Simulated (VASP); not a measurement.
# ZrO2 in VASP: a series of runs

Runs on ZrO2. Level: PBE. Tasks: single point.

Everything below comes from runs of VASP 6.6.1. Logs are shortened: lines on timing, memory, paths and dates and some standing lists are left out, and cuts for length are marked.

### Step 1. The cell of the first run

The cell holds a slab with vacuum, 12 atoms: a = 3.617 Å, b = 3.617 Å, c = 25.338 Å, α = 90.00°, β = 90.00°, γ = 120.00°.

### Step 2. Single point, PBE

Input file INCAR:

```
PREC = Accurate
ENCUT = 520
EDIFF = 1E-6
ISMEAR = 0
SIGMA = 0.05
LREAL = F
LASPH = T
NELM = 120
ALGO = Normal
ISIF = 2
LWAVE = F
LCHARG = T
LDIPOL = T
IDIPOL = 3
DIPOL = 0.5 0.5 0.500
GGA = PE
LELF = T
LVHAR = T
LVACPOTAV = T
NBANDS = 60
GGA_COMPAT = F
NELMDL = -8
```

Input file KPOINTS:

```
regular mesh
0
Gamma
  9 9 1
```

Input file POSCAR:

```
ZrO2
1.0
    3.6174143208      0.0000000000      0.0000000000
   -1.8087071604      3.1327726978      0.0000000000
    0.0000000000      0.0000000000     25.3376224866
O Zr
8 4
Direct
    0.0000000000      0.0000000000      0.2960025158
    0.3333333333      0.6666666667      0.3542875113
    0.6666666667      0.3333333333      0.4125725068
    0.0000000000      0.0000000000      0.4708575023
    0.3333333333      0.6666666667      0.5291424977
    0.6666666667      0.3333333333      0.5874274932
    0.0000000000      0.0000000000      0.6457124887
    0.3333333333      0.6666666667      0.7039974842
    0.6666666667      0.3333333333      0.3251450135
    0.3333333333      0.6666666667      0.4417150045
    0.0000000000      0.0000000000      0.5582849955
    0.6666666667      0.3333333333      0.6748549865
```

Potentials or basis: VASP PAW PBE potentials, release 64 (O, Zr_sv).

Run with:

```
> cat potpaw_PBE.64/O/POTCAR potpaw_PBE.64/Zr_sv/POTCAR > POTCAR
> mpirun -np 1 vasp_std > vasp.out
```

OUTCAR:

```text
PREC = Accurate
   ENCUT = 520
   EDIFF = 1E-6
   ISMEAR = 0
   LREAL = F
   LASPH = T
   NELM = 120
   ISIF = 2
   GGA = PE
   NELMDL = -8

 ion  position               nearest neighbor table
   1  0.000  0.000  0.296-   9 2.22   9 2.22   9 2.22
   2  0.333  0.667  0.354-  10 2.22   9 2.22   9 2.22   9 2.22
   3  0.667  0.333  0.413-  10 2.22  10 2.22  10 2.22   9 2.22
   4  0.000  0.000  0.471-  11 2.22  10 2.22  10 2.22  10 2.22
   5  0.333  0.667  0.529-  10 2.22  11 2.22  11 2.22  11 2.22
   6  0.667  0.333  0.587-  11 2.22  11 2.22  11 2.22  12 2.22
   7  0.000  0.000  0.646-  11 2.22  12 2.22  12 2.22  12 2.22
   8  0.333  0.667  0.704-  12 2.22  12 2.22  12 2.22
   9  0.667  0.333  0.325-   1 2.22   1 2.22   1 2.22   2 2.22   2 2.22   2 2.22   3 2.22  10 3.62
                            10 3.62  10 3.62
  10  0.333  0.667  0.442-   2 2.22   5 2.22   3 2.22   3 2.22   3 2.22   4 2.22   4 2.22   4 2.22
                             9 3.62   9 3.62  11 3.62  11 3.62  11 3.62   9 3.62
  11  0.000  0.000  0.558-   7 2.22   4 2.22   6 2.22   6 2.22   6 2.22   5 2.22   5 2.22   5 2.22
                            12 3.62  10 3.62  12 3.62  10 3.62  12 3.62  10 3.62
  12  0.667  0.333  0.675-   8 2.22   8 2.22   8 2.22   7 2.22   7 2.22   7 2.22   6 2.22  11 3.62
                            11 3.62  11 3.62

  LATTYP: Found a hexagonal cell.
 ALAT       =     3.6174143208
 C/A-ratio  =     7.0043462649

  Lattice vectors:

 A1 = (   3.6174143208,   0.0000000000,   0.0000000000)
 A2 = (  -1.8087071604,   3.1327726978,   0.0000000000)
 A3 = (   0.0000000000,   0.0000000000,  25.3376224866)

Analysis of symmetry for initial positions (statically):
=====================================================================
 Subroutine PRICEL returns:
 Original cell was already a primitive cell.

 Routine SETGRP: Setting up the symmetry group for a
 hexagonal supercell.

 Subroutine GETGRP returns: Found 12 space group operations
 (whereof  6 operations were pure point group operations)
 out of a pool of 24 trial point group operations.

The static configuration has the point symmetry C_3v.
 The point group associated with its full space group is D_3d.

Analysis of symmetry for dynamics (positions and initial velocities):
=====================================================================
 Subroutine PRICEL returns:
 Original cell was already a primitive cell.

 Routine SETGRP: Setting up the symmetry group for a
 hexagonal supercell.

 Subroutine GETGRP returns: Found 12 space group operations
[... 127 lines left out ...]
   EFERMI_NEDOS =   21; number of points for ismear=-14 and -15
   IALGO  =     38    algorithm
   IMIX   =      4    mixing-type and parameters
     AMIX     =   0.40;   BMIX     =  1.00
     AMIX_MAG =   1.60;   BMIX_MAG =  1.00
  volume/ion in A,a.u.               =      23.93       161.48
  Fermi-wavevector in a.u.,A,eV,Ry     =   1.136233  2.147170 17.565482  1.291026
  Thomas-Fermi vector in A             =   2.272938
   LORBIT       =      0    0 simple, 1 ext, 2 COOP (PROOUT), +10 PAW based schemes
   GGA     = PE    functional components
   LHFCALC =     F    Hartree Fock is set to
   AEXX    =    0.0000 exact exchange contribution
   IVDW    =     0    specifies the selected vdW correction
   LEPSILON=     F    determine dielectric tensor
   LRPA    =     F    only Hartree local field effects (RPA)
 non-spin polarized calculation
 Gauss-broadening in eV      SIGMA  =   0.05
  energy-cutoff  :      520.00
  volume of cell :      287.14
 maximum number of plane-waves:      7775
 NGX is ok and might be reduce to    28
   NGX = 13   NGY = 13   NGZ = 95

 number of electron      95.9999999 magnetization

 dipolmoment           0.000000      0.000000     -0.000000 electrons x Angstroem

 Free energy of the ion-electron system (eV)
  ---------------------------------------------------
  ext. energy  EPLUGINS =         0.00000000
  ---------------------------------------------------
  free energy    TOTEN  =      -113.04341862 eV

  energy without entropy =     -113.04341862  energy(sigma->0) =     -113.04341862

 E-fermi :   0.1338     XC(G=0):  -6.0451

 val. band max:       -0.2294677054   @ k =   0.4444   0.0000   0.0000
 cond. band min:       3.3012931731   @ k =   0.0000   0.0000   0.0000
 fundamental gap:      3.5307608785
 Fermi energy:         0.1337634818

 k-point     1 :       0.0000    0.0000    0.0000
  band No.  band energies     occupation
      1     -48.3235      2.00000
      2     -48.3052      2.00000
      3     -48.2848      2.00000
      4     -48.2814      2.00000
      5     -26.7183      2.00000
      6     -26.5677      2.00000
[... 745 lines left out ...]
     59       6.0591      0.00000
     60       6.0591      0.00000

------------------------ aborting loop because EDIFF is reached ----------------------------------------

  FORCE on cell =-STRESS in cart. coord.  units (eV):
  Direction    XX          YY          ZZ          XY          YZ          ZX
  --------------------------------------------------------------------------------------
  -------------------------------------------------------------------------------------
  Total       -6.9563629     -6.9563629     -1.5741644     -0.0000000      0.0000000     -0.0000000
  in kB      -38.8150199    -38.8150199     -8.7835013     -0.0000000      0.0000000     -0.0000000
  external PRESSURE =     -28.8045137 kB  Pullay stress =       0.0000000 kB

 VOLUME and BASIS-vectors are now :
 -----------------------------------------------------------------------------
  energy-cutoff  :      520.00
  volume of cell :      287.14
      direct lattice vectors                 reciprocal lattice vectors
     3.617414321  0.000000000  0.000000000     0.276440549  0.159603025  0.000000000
    -1.808707160  3.132772698  0.000000000     0.000000000  0.319206051  0.000000000
     0.000000000  0.000000000 25.337622487     0.000000000  0.000000000  0.039467002

 POSITION                                       TOTAL-FORCE (eV/Angst)
 -----------------------------------------------------------------------------------
      0.00000      0.00000      7.50000        -0.000000      0.000000     -0.570963
     -0.00000      2.08852      8.97680         0.000000      0.000000      0.329018
      1.80871      1.04426     10.45361        -0.000000      0.000000     -0.394561
      0.00000      0.00000     11.93041        -0.000000     -0.000000     -0.018821
     -0.00000      2.08852     13.40721         0.000000      0.000000      0.018821
      1.80871      1.04426     14.88402         0.000000     -0.000000      0.394561
      0.00000      0.00000     16.36082        -0.000000      0.000000     -0.329018
     -0.00000      2.08852     17.83762         0.000000     -0.000000      0.570963
      1.80871      1.04426      8.23840         0.000000      0.000000      0.843508
     -0.00000      2.08852     11.19201         0.000000     -0.000000     -0.289379
      0.00000      0.00000     14.14561        -0.000000      0.000000      0.289379
      1.80871      1.04426     17.09922         0.000000     -0.000000     -0.843508
 -----------------------------------------------------------------------------------
    total drift:                               -0.000001      0.000001     -0.000100

  FREE ENERGIE OF THE ION-ELECTRON SYSTEM (eV)
  ---------------------------------------------------
  free  energy   TOTEN  =      -113.0434186151 eV

  energy  without entropy=     -113.0434186151  energy(sigma->0) =     -113.04341862

 vacuum level on the upper side and lower side of the slab         6.243         6.243
```

OSZICAR:

```text
N       E                     dE             d eps       ncg     rms          rms(c)
DAV:   1     0.103396651545E+04    0.10340E+04   -0.50803E+04  1544   0.149E+03
DAV:   2    -0.338025534118E+02   -0.10678E+04   -0.10323E+04  1844   0.429E+02
DAV:   3    -0.131322179325E+03   -0.97520E+02   -0.96756E+02  1888   0.125E+02
[... 19 lines left out ...]
DAV:  23    -0.113043371871E+03   -0.41110E-04   -0.19241E-06  1256   0.350E-03    0.106E-03
DAV:  24    -0.113043406151E+03   -0.34281E-04   -0.21775E-06  1248   0.318E-03    0.661E-04
DAV:  25    -0.113043414505E+03   -0.83538E-05   -0.34109E-07  1136   0.159E-03    0.532E-04
DAV:  26    -0.113043417695E+03   -0.31898E-05   -0.19632E-07   992   0.118E-03    0.219E-04
DAV:  27    -0.113043418615E+03   -0.92004E-06   -0.99409E-08   944   0.687E-04
   1 F= -.11304342E+03 E0= -.11304342E+03  d E =-.252800E-25
```

stdout:

```text
POSCAR found type information on POSCAR O Zr
 POSCAR found :  2 types and      12 ions
 scaLAPACK will be used
 LDA part: xc-table for (Slater+PW92), standard interpolation
 POSCAR, INCAR and KPOINTS ok, starting setup
 FFT: planning ... GRIDC
 FFT: planning ... GRID_SOFT
 FFT: planning ... GRID
 WAVECAR not read
 entering main loop
 -----------------------------------------------------------------------------
|                                                                             |
|           W    W    AA    RRRRR   N    N  II  N    N   GGGG   !!!           |
|           W    W   A  A   R    R  NN   N  II  NN   N  G    G  !!!           |
|           W    W  A    A  R    R  N N  N  II  N N  N  G       !!!           |
|           W WW W  AAAAAA  RRRRR   N  N N  II  N  N N  G  GGG   !            |
|           WW  WW  A    A  R   R   N   NN  II  N   NN  G    G                |
|           W    W  A    A  R    R  N    N  II  N    N   GGGG   !!!           |
|                                                                             |
|     Did not find any points to average over, which means that no vacuum     |
|     field-free region was found. Please increase the size of  your cell     |
|     in the dimension of the dipole correction to obtain accurate            |
|     workfunction values.                                                    |
|                                                                             |
 -----------------------------------------------------------------------------
```

Run time: 13 min. Hardware: 1 thread of Intel Xeon 8259CL, shared host; peak memory 0.47 GiB.

What came out:

| Quantity | Value |
| --- | --- |
| Free energy | -113.0434 eV |
| Largest force | 0.844 eV/Å |
| Band gap on the k mesh | 3.53 eV, indirect (least direct gap 3.84 eV) |

Forces on the atoms (eV/Å):
```
O    0.000  0.000 -0.571
O    0.000  0.000  0.329
O    0.000  0.000 -0.395
O    0.000  0.000 -0.019
O    0.000  0.000  0.019
O    0.000  0.000  0.395
O    0.000  0.000 -0.329
O    0.000  0.000  0.571
Zr   0.000  0.000  0.844
Zr   0.000  0.000 -0.289
Zr   0.000  0.000  0.289
Zr   0.000  0.000 -0.844
```

### Step 3. Single point, PBE

INCAR, as its differences from that of step 2:

```diff
@@ -11,3 +11,3 @@
 LWAVE = F
-LCHARG = T
+LCHARG = F
 LDIPOL = T
@@ -16,5 +16,2 @@
 GGA = PE
-LELF = T
-LVHAR = T
-LVACPOTAV = T
 NBANDS = 60
```

Input file KPOINTS:

```
Automatic mesh
0
Gamma
  9 9 1
```

Input file POSCAR:

```
ZrO2
1.0
    3.6174143208      0.0000000000      0.0000000000
   -1.8087071604      3.1327726978      0.0000000000
    0.0000000000      0.0000000000     25.3376224866
O Zr
8 4
Direct
    0.0000000000      0.0000000000      0.2956579225
    0.3333333333      0.6666666667      0.3560760454
    0.6666666667      0.3333333333      0.4117725612
    0.0000000000      0.0000000000      0.4702818680
    0.3333333333      0.6666666667      0.5297181303
    0.6666666667      0.3333333333      0.5882274364
    0.0000000000      0.0000000000      0.6439239552
    0.3333333333      0.6666666667      0.7043420777
    0.6666666667      0.3333333333      0.3268968736
    0.3333333333      0.6666666667      0.4412396689
    0.0000000000      0.0000000000      0.5587603350
    0.6666666667      0.3333333333      0.6731031259
```

Potentials or basis: VASP PAW PBE potentials, release 64 (O, Zr_sv).

Run with:

```
> cat potpaw_PBE.64/O/POTCAR potpaw_PBE.64/Zr_sv/POTCAR > POTCAR
> mpirun -np 1 vasp_std > vasp.out
```

Wall time 11 min (1 thread of Intel Xeon 8259CL, shared host); peak memory 0.46 GiB.

The run converged. Its results:

| Quantity | Value |
| --- | --- |
| Free energy | -113.1135 eV |
| Largest force | 0.027 eV/Å |
| Band gap on the k mesh | 3.54 eV, indirect (least direct gap 3.86 eV) |

Forces on the atoms (eV/Å):
```
O    0.000  0.000 -0.010
O    0.000  0.000 -0.008
O    0.000  0.000  0.006
O    0.000  0.000  0.001
O    0.000  0.000 -0.001
O    0.000  0.000 -0.006
O    0.000  0.000  0.008
O    0.000  0.000  0.010
Zr   0.000  0.000 -0.027
Zr   0.000  0.000  0.001
Zr   0.000  0.000 -0.001
Zr   0.000  0.000  0.027
```

Levels at points of the mesh, in eV from the valence-band top:
| k point | band 44 | band 45 | band 46 | band 47 | band 48 | band 49 | band 50 | band 51 | band 52 | band 53 |
| --- | --- | --- | --- | --- | --- | --- | --- | --- | --- | --- |
| (0.00, 0.00, 0.00) | -0.72 | -0.44 | -0.44 | -0.32 | -0.32 | 3.54 | 3.54 | 3.89 | 3.89 | 4.09 |
